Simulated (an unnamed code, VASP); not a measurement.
# AlAu2 in VASP and in the unnamed code

INCAR

```
SYSTEM = AlAu2
PREC     = Accurate       ! precision mode
ENCUT    = 520            ! plane-wave cutoff, eV
EDIFF    = 1E-7           ! SCF threshold, eV
ISMEAR   = 0              ! smearing method
SIGMA    = 0.15           ! smearing width, eV
LREAL    = .False.        ! projectors in reciprocal space
LASPH    = .True.         ! aspherical terms in the spheres
NELM     = 80             ! most SCF steps
ALGO     = Fast           ! electronic algorithm
ISIF     = 2              ! what is computed and relaxed
LWAVE    = .False.        ! write WAVECAR
LCHARG   = .False.        ! write CHGCAR
NBANDS   = 20             ! bands
```

KPOINTS

```
regular mesh
0
Gamma
  16 16 16
  0 0 0
```

File POSCAR:

```
AlAu2
1.0
   -1.6523234788      1.6523234788      4.3287266251
    1.6523234788     -1.6523234788      4.3287266251
    1.6523234788      1.6523234788     -4.3287266251
Al Au
1 2
Direct
    0.0000000000      0.0000000000      0.0000000000
    0.6512674388      0.6512674388      0.0000000000
    0.3487325612      0.3487325612      0.0000000000
```

Input for the unnamed code:

```yaml
crystal:
  lattice:
    - [-1.6523234788, 1.6523234788, 4.3287266251]
    - [1.6523234788, -1.6523234788, 4.3287266251]
    - [1.6523234788, 1.6523234788, -4.3287266251]
  atoms:
    - { symbol: Al, position: [0.0, 0.0, 0.0] }
    - { symbol: Au, position: [0.6512674388, 0.6512674388, 0.0] }
    - { symbol: Au, position: [0.3487325612, 0.3487325612, 0.0] }
basis:
  ecutwfc: 420
kpoints:
  mp_grid: { grid: [16, 16, 16] }
hamiltonian:
  xc: lda
scf:
  occupations: { method: gaussian, width: 0.15 }
output:
  forces: true
  stress: true
  eigenvalues: true
```

Alike in both runs: task single point; functional LDA; k mesh 16 × 16 × 16; occupations gaussian, width 0.15 eV; no spin polarisation.

```csv
,VASP,unnamed code
version,VASP 6.6.1,unnamed code
potentials or method,"VASP PAW LDA potentials, release 64 (Al, Au)","scalar-relativistic, plane waves, PAW"
plane-wave cutoff (eV),520,420
valence electrons in the cell,25,41
```

The unnamed code gave:

| Quantity | Value |
| --- | --- |
| gap on the k mesh at the Fermi level (eV) | none |
| pressure (GPa) | 1.1 |
| traceless stress, the component that is largest in VASP (GPa) | 3.90 |
| rms of the force components (eV/Å) | 0.501 |

Question: Estimate VASP's values.

Answer: gap on the k mesh at the Fermi level (eV): none; pressure (GPa): 1.5; traceless stress, the component that is largest in VASP (GPa): 4.01; rms of the force components (eV/Å): 0.511.

LDA's correlation is that of Perdew and Zunger in VASP and of Perdew and Wang (1992) in the unnamed code. Atom by atom the forces differ by 0.010 eV/Å (rms over components). A gap of «none» marks a metal or a gap that the smearing closes. VASP's potentials hold 25 valence electrons a cell and the unnamed code's 41, so a difference there can come from the potentials and not from the codes.

Spin-orbit coupling is off throughout.

Cost of the runs:

|  | VASP | unnamed code |
| --- | --- | --- |
| wall time | not given | 9.4 s |
| run on | 1 core | 2 threads |
| processor | Intel Xeon 8259CL | Arm Neoverse V1 |
| launch command | `mpirun -np 1 vasp_std > vasp.out` | `dft run input.yaml --threads 2 --pin off --max-ram 4096MiB --backend cpu --events-out ev --progress --plain --runs-dir out` |

Each run was timed once on a host shared with other jobs, which can slow it. A run may also have computed things that aren't shown. The unnamed code was a development build.
